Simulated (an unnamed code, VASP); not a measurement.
# Two plane-wave programs on TaN

Contents of INCAR:

```
SYSTEM = TaN
PREC = Accurate
ENCUT = 600
EDIFF = 1E-7
ISMEAR = 0
SIGMA = 0.1
LREAL = .False.
LASPH = .True.
NELM = 120
ALGO = Normal
ISIF = 3
LWAVE = .False.
LCHARG = .False.
IBRION = 2
NSW = 100
EDIFFG = -0.05
GGA_COMPAT = .False.
NELMIN = 4
```

File KPOINTS:

```
regular mesh
0
Gamma
  8 8 8
  0 0 0
```

POSCAR

```
TaN
1.0
    0.0000000000      2.1950000000      2.1950000000
    2.1950000000      0.0000000000      2.1950000000
    2.1950000000      2.1950000000      0.0000000000
Ta N
1 1
Direct
    0.0000000000      0.0000000000      0.0000000000
    0.5000000000      0.5000000000      0.5000000000
```

Input for the unnamed code:

```yaml
crystal:
  lattice:
    - [0.0, 2.195, 2.195]
    - [2.195, 0.0, 2.195]
    - [2.195, 2.195, 0.0]
  atoms:
    - { symbol: Ta, position: [0.0, 0.0, 0.0] }
    - { symbol: "N", position: [0.5, 0.5, 0.5] }
basis:
  ecutwfc: 420
kpoints:
  mp_grid: { grid: [8, 8, 8] }
hamiltonian:
  xc: lda
  pseudopotentials: { kind: paw, paw: { folder: soft_1 } }
scf:
  occupations: { method: gaussian, width: 0.1 }
output:
  forces: true
  stress: true
  eigenvalues: true
relax:
  adjacent_minimum: "off"
  f_tol: 0.05
  max_steps: 80
  cell: { stress_tol: 0.5 }
```

Alike in both runs: task relaxation of cell and atoms; functional LDA; k mesh 8 × 8 × 8; occupations gaussian, width 0.1 eV; no spin polarisation.

|  | VASP | unnamed code |
| --- | --- | --- |
| version | VASP 6.6.1 | unnamed code |
| potentials or method | VASP PAW LDA potentials, release 64 (Ta_pv, N), cutoff 600 eV | scalar-relativistic, plane waves, PAW |
| valence electrons in the cell | 16 | 18 |

The unnamed code gave:

| Property | Result |
| --- | --- |
| gap on the k mesh at the Fermi level, each at its own relaxed structure (eV) | none |
| relaxed volume (Å³/atom) | 10.29 |
| relaxed cell length with the largest relative difference (Å) | 3.076 |

Task: What did VASP give for the same quantities?

Result: gap on the k mesh at the Fermi level, each at its own relaxed structure (eV): none; relaxed volume (Å³/atom): 10.34; relaxed cell length with the largest relative difference (Å): 3.081.

LDA's correlation is that of Perdew and Zunger in VASP and of Perdew and Wang (1992) in the unnamed code. A gap of «none» marks a metal or a gap that the smearing closes. VASP's potentials hold 16 valence electrons a cell and the unnamed code's 18, so a difference there can come from the potentials and not from the codes.

Spin-orbit coupling is off throughout. Noted on VASP's run: too few bands were computed for a metal, which touches its energy and stress.

Cost of the runs:

|  | unnamed code | VASP |
| --- | --- | --- |
| wall time | 1.4 s | not given |
| run on | 2 threads | 1 core |
| processor | AMD EPYC 7R13 (Zen 3) | Intel Xeon 6975P-C (Granite Rapids) |
| launch command | `dft run input.yaml --threads 2 --pin off --max-ram 22528MiB --backend cpu --events-out ev --progress --plain --runs-dir out` | `mpirun -np 1 vasp_std > vasp.out` |

Each time is that of a single run on a host shared with other jobs, which can slow it. The unnamed code's time covers its whole relaxation, of 4 steps. The unnamed code was a development build.
